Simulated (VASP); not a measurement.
InPd:

```
CELL_PARAMETERS angstrom
3.27189 0.00000 0.00000
0.00000 3.27189 0.00000
0.00000 0.00000 3.27189
ATOMIC_POSITIONS crystal
In 0.00000 0.00000 0.00000
Pd 0.50000 0.50000 0.50000
```

- Program: VASP 6.6.1
- Task: relaxation of cell and atoms
- Functional: PBEsol
- Potentials or basis: VASP PAW PBE potentials, release 64 (In_d, Pd)
- Cutoff: 500 eV
- k mesh: 8 × 8 × 8
- Occupations: gaussian, width 0.1 eV
- Spin: no spin polarisation

At the start: pressure -2.9 GPa; volume 17.51 Å³/atom.

How do energy, volume and symmetry change on relaxing?

Over 3 steps the energy falls by 3.5 meV/atom and the volume is 17.13 Å³/atom (-2.2 %); space group Pm-3m (No. 221, to 0.1 Å) before and after.

Step by step:
```csv
step,energy change (eV),largest force (eV/Å),pressure (GPa),volume (Å³)
1,0.0000,0.0000,-2.86,35.03
2,0.0014,0.0000,3.48,33.46
3,-0.0070,0.0000,0.02,34.26
```

Final structure:
```
In Pd
1.0
     3.24791    0.00000    0.00000
     0.00000    3.24791    0.00000
     0.00000    0.00000    3.24791
In Pd
1 1
Direct
  0.00000 0.00000 0.00000
  0.50000 0.50000 0.50000
```

Caveat: the PAW data sets were made with another functional, which shifts forces and pressure a little.

Timing: the PBEsol cell relaxation behind this (2 atoms in its input) took 21 s (wall time) on one MPI rank of Intel Xeon 8481C. Command: `mpirun -np 1 vasp_std > vasp.out`. The host was shared with other jobs.
